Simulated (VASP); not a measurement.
# Fe (Im-3m) in VASP: a series of runs

The runs below take Fe through single point, with BLYP.

Everything below comes from runs of VASP 6.6.1. Logs are shortened: lines on timing, memory, paths and dates and some standing lists are left out, and cuts for length are marked.

## 1. The cell of the first run

It takes space group Im-3m (No. 229, cubic). Conventional cell: a = 2.872 Å, b = 2.872 Å, c = 2.872 Å, α = 90.00°, β = 90.00°, γ = 90.00°. Within 3.3 Å of Fe (site symmetry m-3m) lie 14 Fe at 2.49 to 2.87 Å.

## 2. Single point, BLYP (11.85 Å³/atom)

The input, INCAR:

```
PREC     = Accurate       # precision mode
ENCUT    = 600            # plane-wave cutoff, eV
EDIFF    = 1E-6           # SCF threshold, eV
ISMEAR   = -1             # smearing method
SIGMA    = 0.1            # smearing width, eV
LREAL    = False          # projectors in reciprocal space
LASPH    = True           # aspherical terms in the spheres
NELM     = 120            # most SCF steps
ALGO     = Normal         # electronic algorithm
ISIF     = 2              # what is computed and relaxed
LWAVE    = False          # write WAVECAR
LCHARG   = True           # write CHGCAR
GGA      = B5             # functional
ALDAX    = 1.0          
AGGAX    = 1.0          
AGGAC    = 1.0          
ALDAC    = 0.0          
LELF     = True           # ELF
LVHAR    = True         
NBANDS   = 10             # bands
GGA_COMPAT= False
```

The input, KPOINTS:

```
regular mesh
0
Gamma
  26 26 26
```

The input, POSCAR:

```
Fe
1.0
   -1.4360838490      1.4360838490      1.4360838490
    1.4360838490     -1.4360838490      1.4360838490
    1.4360838490      1.4360838490     -1.4360838490
Fe
1
Direct
    0.0000000000      0.0000000000      0.0000000000
```

Potentials or basis: VASP PAW PBE potentials, release 64 (Fe).

On the command line:

```bash
$ cat potpaw_PBE.64/Fe/POTCAR > POTCAR
$ mpirun -np 1 vasp_std > vasp.out
```

OUTCAR:

```text
PREC = Accurate
   ENCUT = 600
   EDIFF = 1E-6
   ISMEAR = -1
   LREAL = False
   LASPH = True
   NELM = 120
   ISIF = 2
   GGA = B5

 ion  position               nearest neighbor table
   1  0.000  0.000  0.000-

  LATTYP: Found a body centered cubic cell.
 ALAT       =     2.8721676980

  Lattice vectors:

 A1 = (  -1.4360838490,   1.4360838490,   1.4360838490)
 A2 = (   1.4360838490,  -1.4360838490,   1.4360838490)
 A3 = (   1.4360838490,   1.4360838490,  -1.4360838490)

Analysis of symmetry for initial positions (statically):
=====================================================================
 Subroutine PRICEL returns:
 Original cell was already a primitive cell.

 Routine SETGRP: Setting up the symmetry group for a
 body centered cubic supercell.

 Subroutine GETGRP returns: Found 48 space group operations
 (whereof 48 operations were pure point group operations)
 out of a pool of 48 trial point group operations.

The static configuration has the point symmetry O_h .

Analysis of symmetry for dynamics (positions and initial velocities):
=====================================================================
 Subroutine PRICEL returns:
 Original cell was already a primitive cell.

 Routine SETGRP: Setting up the symmetry group for a
 body centered cubic supercell.

 Subroutine GETGRP returns: Found 48 space group operations
 (whereof 48 operations were pure point group operations)
 out of a pool of 48 trial point group operations.

The dynamic configuration has the point symmetry O_h .

 Subroutine INISYM returns: Found 48 space group operations
 (whereof 48 operations are pure point group operations),
 and found     1 'primitive' translations

----------------------------------------------------------------------------------------

                                     Primitive cell

  volume of cell :      11.8468

  direct lattice vectors                    reciprocal lattice vectors
    -1.436083849  1.436083849  1.436083849     0.000000000  0.348169085  0.348169085
     1.436083849 -1.436083849  1.436083849     0.348169085  0.000000000  0.348169085
     1.436083849  1.436083849 -1.436083849     0.348169085  0.348169085  0.000000000

  length of vectors
     2.487370190  2.487370190  2.487370190     0.492385442  0.492385442  0.492385442

  position of ions in fractional coordinates (direct lattice)
     0.000000000  0.000000000  0.000000000

  ion indices of the primitive-cell ions
   primitive index   ion index
                 1           1

----------------------------------------------------------------------------------------

 KPOINTS: regular mesh

Automatic generation of k-mesh.
 Grid dimensions read from file:
 generate k-points for:   26   26   26

 Generating k-lattice:

  Cartesian coordinates                     Fractional coordinates (reciprocal lattice)
     0.000000000  0.013391119  0.013391119     0.038461538  0.000000000  0.000000000
     0.013391119  0.000000000  0.013391119     0.000000000  0.038461538  0.000000000
     0.013391119  0.013391119  0.000000000     0.000000000  0.000000000  0.038461538

  Length of vectors
     0.018937902  0.018937902  0.018937902

  Shift w.r.t. Gamma in fractional coordinates (k-lattice)
     0.000000000  0.000000000  0.000000000

 Subroutine IBZKPT returns following result:
 ===========================================

 Found    511 irreducible k-points:

 Following reciprocal coordinates:
            Coordinates               Weight
  0.000000  0.000000  0.000000      1.000000
  0.038462  0.000000  0.000000     12.000000
  0.076923  0.000000  0.000000     12.000000
  0.115385  0.000000  0.000000     12.000000
  0.153846  0.000000  0.000000     12.000000
  0.192308  0.000000  0.000000     12.000000
[... 16 lines left out ...]
  0.346154  0.038462  0.000000     48.000000
  0.384615  0.038462 -0.000000     48.000000
 [... further k-points ...]
   k-points           NKPTS =    511   k-points in BZ     NKDIM =    511   number of bands    NBANDS=     10
   number of dos      NEDOS =    301   number of ions     NIONS =      1
   total plane-waves  NPLWV =   8000
   dimension x,y,z NGX =    20 NGY =   20 NGZ =   20
   dimension x,y,z NGXF=    40 NGYF=   40 NGZF=   40
   ions per type =               1
   NGX,Y,Z   is equivalent  to a cutoff of  13.37, 13.37, 13.37 a.u.
   NGXF,Y,Z  is equivalent  to a cutoff of  26.73, 26.73, 26.73 a.u.
 SYSTEM =  unknown system
   PREC   = accura    normal or accurate (medium, high low for compatibility)
   ISTART =      0    job   : 0-new  1-cont  2-samecut
   ICHARG =      2    charge: 1-file 2-atom 10-const
   ISPIN  =      1    spin polarized calculation?
   LNONCOLLINEAR =      F non collinear calculations
   LSORBIT =      F    spin-orbit coupling
   LASPH  =      T    aspherical Exc in radial PAW
   ENCUT  =  600.0 eV  44.10 Ry    6.64 a.u.   4.97  4.97  4.97*2*pi/ulx,y,z
   NELM   =    120;   NELMIN=  2; NELMDL= -5     # of ELM steps
   EDIFF  = 0.1E-05   stopping-criterion for ELM
   LREAL  =      F    real-space projection
   EDIFFG = 0.1E-04   stopping-criterion for IOM
   NSW    =      0    number of steps for IOM
   IBRION =     -1    ionic relax: 0-MD 1-quasi-New 2-CG
   NFREE  =      0    steps in history (QN), initial steepest desc. (CG)
   ISIF   =      2    stress and relaxation
   ISYM   =      2    0-nonsym 1-usesym 2-fastsym
   POTIM  = 0.5000    time-step for ionic-motion
   TEBEG  =    0.0;   TEEND  =   0.0 temperature during run
   PSTRESS=    0.0 pullay stress
   NELECT =       8.0000    total number of electrons
   NUPDOWN=      -1.0000    fix difference up-down
   EMIN   =  10.00;   EMAX   =-10.00  energy-range for DOS
   EFERMI =   0.00;   METHOD = LEGACY
   ISMEAR =    -1;   SIGMA  =   0.10  broadening in eV -4-tet -1-fermi 0-gaus
   EFERMI_NEDOS =   21; number of points for ismear=-14 and -15
   IALGO  =     38    algorithm
   IMIX   =      4    mixing-type and parameters
     AMIX     =   0.40;   BMIX     =  1.00
     AMIX_MAG =   1.60;   BMIX_MAG =  1.00
  volume/ion in A,a.u.               =      11.85        79.95
  Fermi-wavevector in a.u.,A,eV,Ry     =   1.436278  2.714171 28.067365  2.062893
  Thomas-Fermi vector in A             =   2.555483
   LORBIT       =      0    0 simple, 1 ext, 2 COOP (PROOUT), +10 PAW based schemes
   GGA     = B5    functional components
   LHFCALC =     F    Hartree Fock is set to
   AEXX    =    0.0000 exact exchange contribution
   IVDW    =     0    specifies the selected vdW correction
   LEPSILON=     F    determine dielectric tensor
   LRPA    =     F    only Hartree local field effects (RPA)
 non-spin polarized calculation
  energy-cutoff  :      600.00
  volume of cell :       11.85
 maximum number of plane-waves:       410
   NGX =  9   NGY =  9   NGZ =  9

 number of electron       7.9999996 magnetization

 Free energy of the ion-electron system (eV)
  ---------------------------------------------------
  ext. energy  EPLUGINS =         0.00000000
  ---------------------------------------------------
  free energy    TOTEN  =        -6.70061198 eV

  energy without entropy =       -6.57593737  energy(sigma->0) =       -6.63827467

 E-fermi :   5.9235     XC(G=0): -12.3142

 val. band max:        5.9210728001   @ k =   0.1923   0.1538   0.1154
 cond. band min:       5.9236943909   @ k =   0.3846   0.1923   0.0385
 fundamental gap:      0.0026215908
 Fermi energy:         5.9235270972

 k-point     1 :       0.0000    0.0000    0.0000
  band No.  band energies     occupation
      1      -2.0786      2.00000
      2       4.3998      2.00000
      3       4.3998      2.00000
      4       4.3998      2.00000
      5       5.9073      1.08113
      6       5.9073      1.08113
      7      30.7072      0.00000
      8      30.7072      0.00000
      9      30.7072      0.00000
     10      35.6939      0.00000

 k-point     2 :       0.0385    0.0000    0.0000
  band No.  band energies     occupation
      1      -2.0189      2.00000
      2       4.3830      2.00000
      3       4.3986      2.00000
      4       4.4322      2.00000
      5       5.8894      1.16904
      6       5.9086      1.07460
      7      30.2875      0.00000
      8      30.6257      0.00000
      9      30.6605      0.00000
     10      35.2887      0.00000

 k-point     3 :       0.0769    0.0000    0.0000
  band No.  band energies     occupation
      1      -1.8412      2.00000
      2       4.3339      2.00000
      3       4.3929      2.00000
      4       4.5283      2.00000
      5       5.8407      1.39195
      6       5.9126      1.05462
      7      29.2077      0.00000
      8      30.3416      0.00000
      9      30.5334      0.00000
     10      34.7517      0.00000

 k-point     4 :       0.1154    0.0000    0.0000
  band No.  band energies     occupation
      1      -1.5502      2.00000
      2       4.2558      2.00000
      3       4.3774      2.00000
      4       4.6847      1.99999
      5       5.7753      1.62976
      6       5.9198      1.01862
      7      27.7439      0.00000
      8      29.8045      0.00000
      9      30.3551      0.00000
     10      33.6841      0.00000

 k-point     5 :       0.1538    0.0000    0.0000
  band No.  band energies     occupation
      1      -1.1552      2.00000
      2       4.1543      2.00000
      3       4.3463      2.00000
      4       4.8958      1.99993
      5       5.7131      1.78258
      6       5.9307      0.96394
      7      26.0783      0.00000
      8      29.0625      0.00000
      9      30.1559      0.00000
     10      32.4107      0.00000

 k-point     6 :       0.1923    0.0000    0.0000
  band No.  band energies     occupation
      1      -0.6714      2.00000
      2       4.0360      2.00000
      3       4.3015      2.00000
      4       5.1533      1.99910
      5       5.6729      1.84913
      6       5.9458      0.88890
      7      24.3190      0.00000
      8      28.2261      0.00000
      9      29.9582      0.00000
     10      31.1965      0.00000
[... 183 lines left out ...]
 k-point    21 :       0.2692    0.0385    0.0000
  band No.  band energies     occupation
      1       0.7531      2.00000
      2       3.7192      2.00000
      3       4.2727      2.00000
      4       5.6883      1.82627
      5       5.9676      0.78320
      6       6.0228      0.54081
      7      19.9263      0.00000
      8      25.8726      0.00000
      9      28.0546      0.00000
     10      29.9873      0.00000

 k-point    22 :       0.3077    0.0385    0.0000
  band No.  band energies     occupation
      1       1.2215      2.00000
      2       3.6022      2.00000
      3       4.4693      2.00000
      4       5.7415      1.72118
      5       6.0468      0.45130
      6       6.3000      0.04528
      7      18.2531      0.00000
      8      25.2511      0.00000
      9      27.2372      0.00000
     10      29.8157      0.00000

 k-point    23 :       0.3462    0.0385    0.0000
  band No.  band energies     occupation
      1       1.5393      2.00000
      2       3.5009      2.00000
      3       4.8521      1.99996
      4       5.8027      1.54013
      5       6.0842      0.33415
      6       6.6124      0.00204
      7      16.6909      0.00000
      8      24.7314      0.00000
      9      26.5354      0.00000
     10      29.6870      0.00000

 k-point    24 :       0.3846    0.0385   -0.0000
  band No.  band energies     occupation
      1       1.7067      2.00000
      2       3.4204      2.00000
      3       5.3438      1.99395
      4       5.8630      1.29376
      5       6.1507      0.18695
      6       6.9009      0.00011
      7      15.3003      0.00000
      8      24.3283      0.00000
      9      25.9791      0.00000
     10      29.5943      0.00000

 [... further k-points ...]

------------------------ aborting loop because EDIFF is reached ----------------------------------------

  FORCE on cell =-STRESS in cart. coord.  units (eV):
  Direction    XX          YY          ZZ          XY          YZ          ZX
  --------------------------------------------------------------------------------------
  -------------------------------------------------------------------------------------
  Total       -1.0921824     -1.0921824     -1.0921824      0.0000000      0.0000000     -0.0000000
  in kB     -147.7088070   -147.7088070   -147.7088070      0.0000000      0.0000000     -0.0000000
  external PRESSURE =    -147.7088070 kB  Pullay stress =       0.0000000 kB

 VOLUME and BASIS-vectors are now :
 -----------------------------------------------------------------------------
  energy-cutoff  :      600.00
  volume of cell :       11.85
      direct lattice vectors                 reciprocal lattice vectors
    -1.436083849  1.436083849  1.436083849     0.000000000  0.348169085  0.348169085
     1.436083849 -1.436083849  1.436083849     0.348169085  0.000000000  0.348169085
     1.436083849  1.436083849 -1.436083849     0.348169085  0.348169085  0.000000000

 POSITION                                       TOTAL-FORCE (eV/Angst)
 -----------------------------------------------------------------------------------
      0.00000      0.00000      0.00000        -0.000000     -0.000000      0.000000
 -----------------------------------------------------------------------------------
    total drift:                                0.000000     -0.000000      0.000000

  FREE ENERGIE OF THE ION-ELECTRON SYSTEM (eV)
  ---------------------------------------------------
  free  energy   TOTEN  =        -6.7006119804 eV

  energy  without entropy=       -6.5759373665  energy(sigma->0) =       -6.63827467
```

Wall time 41 s (1 thread of Intel Xeon 8481C, shared host); peak memory 0.19 GiB.

Results:

```yaml
Free_energy: -6.7006 eV
Pressure: -14.8 GPa
Band_gap_on_the_k_mesh: zero (bands 4 and 5 overlap by 1.72 eV)
```

Levels at points of the mesh, in eV from the Fermi level:
| k point | band 2 | band 3 | band 4 | band 5 | band 6 | band 7 |
| --- | --- | --- | --- | --- | --- | --- |
| (0.00, 0.00, 0.00) | -1.52 | -1.52 | -1.52 | -0.02 | -0.02 | 24.78 |
| (0.50, 0.00, 0.00) | -2.60 | -0.06 | 0.18 | 0.75 | 1.13 | 7.51 |
| (0.50, 0.50, 0.50) | -3.83 | 0.86 | 0.86 | 0.86 | 9.81 | 9.81 |

Caveat: the cell stands under tension; the PAW data sets were made with another functional, which shifts forces and pressure a little; the run has no spin polarisation.

(Continued in part 2 of 2.)
